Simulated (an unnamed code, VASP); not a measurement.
# One calculation of SrTe, two programs

```
Sr Te
1.0
     4.07897    0.00000    0.00000
     0.00000    4.07897    0.00000
     0.00000    0.00000    4.07897
Sr Te
1 1
Direct
  0.00000 0.00000 0.00000
  0.50000 0.50000 0.50000
```

Alike in both runs: task single point; functional PBE; k mesh 4 × 4 × 4; occupations gaussian, width 0.5 eV; no spin polarisation.

|  | VASP | unnamed code |
| --- | --- | --- |
| version | VASP 6.6.1 | unnamed code |
| potentials or method | VASP PAW PBE potentials, release 64 (Sr_sv, Te) | plane waves |
| plane-wave cutoff (eV) | 500 | 420 |
| valence electrons in the cell | 16 | 26 |

VASP gave:

```
pressure (GPa) : 0.4
```

Question: Estimate the unnamed code's values.

Answer: Pressure (GPa): 0.3.

VASP's potentials hold 16 valence electrons a cell and the unnamed code's 26, so a difference there can come from the potentials and not from the codes.

Neither program's run includes spin-orbit coupling.

Run times:

- unnamed code: 0.77 s of wall time on 4 threads of an Arm Neoverse N1, started by `dft run input.yaml --threads 4 --pin off --max-ram 3686MiB --backend cpu --events-out ev --progress --plain --runs-dir out`.

Each time is that of a single run on a host shared with other jobs, which can slow it. A time includes anything else that the run computed. The unnamed code was a development build.
